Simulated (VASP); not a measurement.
# Bi4Au7 (a cell with a defect) in VASP: further runs

Bi4Au7 (a cell with a defect) is run at these levels: PBE; tasks: single point.

All numbers are computed with VASP 6.6.1; they aren't measurements. Logs are shortened: lines on timing, memory, paths and dates and some standing lists are left out, and cuts for length are marked.

### 1 The cell of the first run

The cell holds a defect, 11 atoms: a = 5.731 Å, b = 5.765 Å, c = 8.115 Å, α = 89.08°, β = 88.39°, γ = 90.52°.

### 2 Single point, PBE

Contents of INCAR:

```
  ALGO = Normal
  EDIFF = 1E-6
  ENCUT = 400
  GGA = PE
  GGA_COMPAT = False
  ISIF = 2
  ISMEAR = 0
  LASPH = True
  LCHARG = False
  LREAL = False
  LWAVE = False
  NBANDS = 80
  NELM = 120
  PREC = Accurate
  SIGMA = 0.1
```

Contents of KPOINTS:

```
k-points
0
Gamma
  3 3 2
```

Contents of POSCAR:

```
Bi4Au7
1.0
   -4.0704100000      0.0808700000      4.0332270000
    4.0946320000      0.0464820000      4.0574500000
   -0.0343880000      8.1141570000      0.1273530000
Bi Au
4 7
Direct
    0.9780768004      0.9967294784     -0.0038144505
    0.4982876295      0.5125087333      0.4956877281
    0.0079846515      0.4813977482      0.2731132699
    0.4876478477      0.9714691670      0.7481406989
    0.0083652402      0.2723626639      0.6165790903
    0.5063113926      0.7531638965      0.1399917494
    0.2280001111      0.4830860289      0.8385070472
    0.7727826357      0.9639185916      0.3932983062
    0.2133998229      0.9946936792      0.3684656342
    0.0071168405      0.7613234110      0.6204996559
    0.4867454315      0.2456262212      0.1130485519
```

Potentials or basis: VASP PAW PBE potentials, release 64 (Bi_d, Au).

Started as:

```
$ cat potpaw_PBE.64/Bi_d/POTCAR potpaw_PBE.64/Au/POTCAR > POTCAR
$ mpirun -np 1 vasp_std > vasp.out
```

OUTCAR:

```text
EDIFF = 1E-6
   ENCUT = 400
   GGA = PE
   ISIF = 2
   ISMEAR = 0
   LASPH = True
   LREAL = False
   NELM = 120
   PREC = Accurate

 ion  position               nearest neighbor table
   1  0.978  0.997  0.996-   6 3.22  11 3.29   9 3.34   7 3.36  10 3.36   8 3.40  11 3.40   5 3.44
                             4 3.51   4 3.51   7 3.54   6 3.57   3 3.62   3 3.70
   2  0.498  0.513  0.496-   8 3.12   7 3.15   6 3.18   5 3.24  10 3.31   4 3.37   3 3.39   9 3.40
                             3 3.40   5 3.41  10 3.42  11 3.49   9 3.57   8 3.64   4 3.70
   3  0.008  0.481  0.273-   5 3.02   9 3.15   8 3.25  10 3.27   9 3.29  11 3.31   8 3.38   6 3.39
                             2 3.39   2 3.40   6 3.48  11 3.56   1 3.62   1 3.70   7 3.71
   4  0.488  0.971  0.748-  10 3.20   7 3.24   8 3.27  10 3.37   2 3.37  11 3.38   7 3.40   6 3.41
                             5 3.45   9 3.50   1 3.51   1 3.51   5 3.57   2 3.70
   5  0.008  0.272  0.617-   7 2.54  10 2.82   9 2.83   8 2.91  10 2.95   3 3.02   2 3.24   2 3.41
                             1 3.44   4 3.45   4 3.57
   6  0.506  0.753  0.140-  11 2.85   9 2.85   8 2.87  11 2.94   2 3.18   1 3.22   7 3.35   3 3.39
                             4 3.41   3 3.48   1 3.57
   7  0.228  0.483  0.839-   5 2.54  10 2.72  11 3.03   2 3.15   4 3.24   6 3.35   1 3.36   4 3.40
                             1 3.54   3 3.71
   8  0.773  0.964  0.393-   9 2.53  10 2.58   6 2.87   5 2.91   2 3.12   9 3.22   3 3.25  11 3.26
                             4 3.27   3 3.38   1 3.40   2 3.64
   9  0.213  0.995  0.368-   8 2.53  10 2.67   5 2.83   6 2.85  11 2.92   3 3.15   8 3.22   3 3.29
                             1 3.34   2 3.40   4 3.50   2 3.57
  10  0.007  0.761  0.620-   8 2.58   9 2.67   7 2.72   5 2.82   5 2.95   4 3.20   3 3.27   2 3.31
                             1 3.36   4 3.37   2 3.42
  11  0.487  0.246  0.113-   6 2.85   9 2.92   6 2.94   7 3.03   8 3.26   1 3.29   3 3.31   4 3.38
                             1 3.40   2 3.49   3 3.56

  LATTYP: Found a triclinic cell.
 ALAT       =    10.0296653173
 B/A-ratio  =     1.0035925307
 C/A-ratio  =     0.5747589417
 COS(alpha) =     0.0078350433
 COS(beta)  =     0.5877841619
 COS(gamma) =     0.6698132696

  Lattice vectors:

 A1 = (   4.0602440000,   8.1606390000,   4.1848030000)
 A2 = (  -4.1047980000,   8.1950270000,   4.1605800000)
 A3 = (   4.0946320000,   0.0464820000,   4.0574500000)

Analysis of symmetry for initial positions (statically):
=====================================================================
 Subroutine PRICEL returns:
 Original cell was already a primitive cell.

 Routine SETGRP: Setting up the symmetry group for a
 triclinic supercell.
[... 134 lines left out ...]
   NUPDOWN=      -1.0000    fix difference up-down
   EMIN   =  10.00;   EMAX   =-10.00  energy-range for DOS
   EFERMI =   0.00;   METHOD = LEGACY
   ISMEAR =     0;   SIGMA  =   0.10  broadening in eV -4-tet -1-fermi 0-gaus
   EFERMI_NEDOS =   21; number of points for ismear=-14 and -15
   IALGO  =     38    algorithm
   IMIX   =      4    mixing-type and parameters
     AMIX     =   0.40;   BMIX     =  1.00
     AMIX_MAG =   1.60;   BMIX_MAG =  1.00
  volume/ion in A,a.u.               =      24.36       164.38
  Fermi-wavevector in a.u.,A,eV,Ry     =   1.309089  2.473819 23.316492  1.713714
  Thomas-Fermi vector in A             =   2.439711
   LORBIT       =      0    0 simple, 1 ext, 2 COOP (PROOUT), +10 PAW based schemes
   GGA     = PE    functional components
   LHFCALC =     F    Hartree Fock is set to
   AEXX    =    0.0000 exact exchange contribution
   IVDW    =     0    specifies the selected vdW correction
   LEPSILON=     F    determine dielectric tensor
   LRPA    =     F    only Hartree local field effects (RPA)
 non-spin polarized calculation
 Gauss-broadening in eV      SIGMA  =   0.10
  energy-cutoff  :      400.00
  volume of cell :      267.94
 maximum number of plane-waves:      4888
 NGX is ok and might be reduce to    40
   NGX = 19   NGY = 19   NGZ = 27

 number of electron     137.0000005 magnetization

 Free energy of the ion-electron system (eV)
  ---------------------------------------------------
  ext. energy  EPLUGINS =         0.00000000
  ---------------------------------------------------
  free energy    TOTEN  =       -36.65398867 eV

  energy without entropy =      -36.62799992  energy(sigma->0) =      -36.64099430

 E-fermi :   7.3941     XC(G=0): -10.9069

 val. band max:        7.3587845385   @ k =  -0.0000   0.3333   0.0000
 cond. band min:       7.4606354950   @ k =  -0.0000   0.3333   0.0000
 fundamental gap:      0.1018509565
 Fermi energy:         7.3941261154

 k-point     1 :       0.0000    0.0000    0.0000
  band No.  band energies     occupation
      1     -15.7199      2.00000
      2     -15.7149      2.00000
      3     -15.7054      2.00000
      4     -15.6917      2.00000
      5     -15.6833      2.00000
      6     -15.6744      2.00000
[... 819 lines left out ...]
     79      11.7264      0.00000
     80      12.4007      0.00000

------------------------ aborting loop because EDIFF is reached ----------------------------------------

  FORCE on cell =-STRESS in cart. coord.  units (eV):
  Direction    XX          YY          ZZ          XY          YZ          ZX
  --------------------------------------------------------------------------------------
  -------------------------------------------------------------------------------------
  Total       -0.3080959      3.3778264      0.7739579     -0.5154851      0.0764665     -3.0413428
  in kB       -1.8422938     20.1980898      4.6279678     -3.0824008      0.4572400    -18.1860487
  external PRESSURE =       7.6612546 kB  Pullay stress =       0.0000000 kB

 VOLUME and BASIS-vectors are now :
 -----------------------------------------------------------------------------
  energy-cutoff  :      400.00
  volume of cell :      267.94
      direct lattice vectors                 reciprocal lattice vectors
    -4.070410000  0.080870000  4.033227000    -0.122851618 -0.002466937  0.124005677
     4.094632000  0.046482000  4.057450000     0.122101717 -0.001417050  0.123255806
    -0.034388000  8.114157000  0.127353000     0.000524944  0.123274096 -0.001941978

 POSITION                                       TOTAL-FORCE (eV/Angst)
 -----------------------------------------------------------------------------------
      0.06581      8.20863      8.11585         0.234093      0.015911     -0.086497
      0.05325      4.08621      4.15231        -0.197919     -0.045474     -0.039157
      1.92925      2.23911      2.02023        -0.204437     -0.797841      0.003311
      1.96716      6.15512      6.00376        -0.089626      0.200529      0.268056
      1.05997      5.01636      1.21736         0.061928     -0.683089     -1.446929
      1.01822      1.21187      5.11582        -0.228868     -0.492051     -0.346352
      1.02117      6.84467      2.98646        -0.429812      2.173677      1.190259
      0.78783      3.29858      7.07795         2.779935     -1.044779     -1.605750
      3.19161      3.05328      4.94354        -1.600821     -1.021226      2.291671
      3.06703      5.07080      3.19676        -0.475671      1.781732     -0.446180
     -0.97939      0.96807      2.97417         0.151198     -0.087387      0.217568
 -----------------------------------------------------------------------------------
    total drift:                                0.000397      0.001368     -0.000157

  FREE ENERGIE OF THE ION-ELECTRON SYSTEM (eV)
  ---------------------------------------------------
  free  energy   TOTEN  =       -36.6539886750 eV

  energy  without entropy=      -36.6279999195  energy(sigma->0) =      -36.64099430
```

Wall time 4 min (1 thread of Intel Xeon 8259CL, shared host); peak memory 0.33 GiB.

Results:

| Quantity | Value |
| --- | --- |
| Free energy | -36.6540 eV |
| Pressure | 0.8 GPa |
| Largest force | 3.376 eV/Å |
| Band gap on the k mesh | zero (an odd number of electrons rules out a gap without spin polarisation) |

Forces on the atoms (eV/Å):
```
Bi   0.234  0.016 -0.086
Bi  -0.198 -0.045 -0.039
Bi  -0.204 -0.798  0.003
Bi  -0.090  0.201  0.268
Au   0.062 -0.683 -1.447
Au  -0.229 -0.492 -0.346
Au  -0.430  2.174  1.190
Au   2.780 -1.045 -1.606
Au  -1.601 -1.021  2.292
Au  -0.476  1.782 -0.446
Au   0.151 -0.087  0.218
```

Stress tensor (GPa, compression positive):
```
-0.18 -0.31 -1.82
-0.31  2.02  0.05
-1.82  0.05  0.46
```

Caveat: the k points lie up to 0.39 Å⁻¹ apart, too coarse for converged energies and pressures of a metal; spin-orbit coupling is left out, which moves the levels of the heavy elements.

[end of part 1 of 2]

The gap in the log of VASP goes by the Fermi energy; the results here count the filled bands.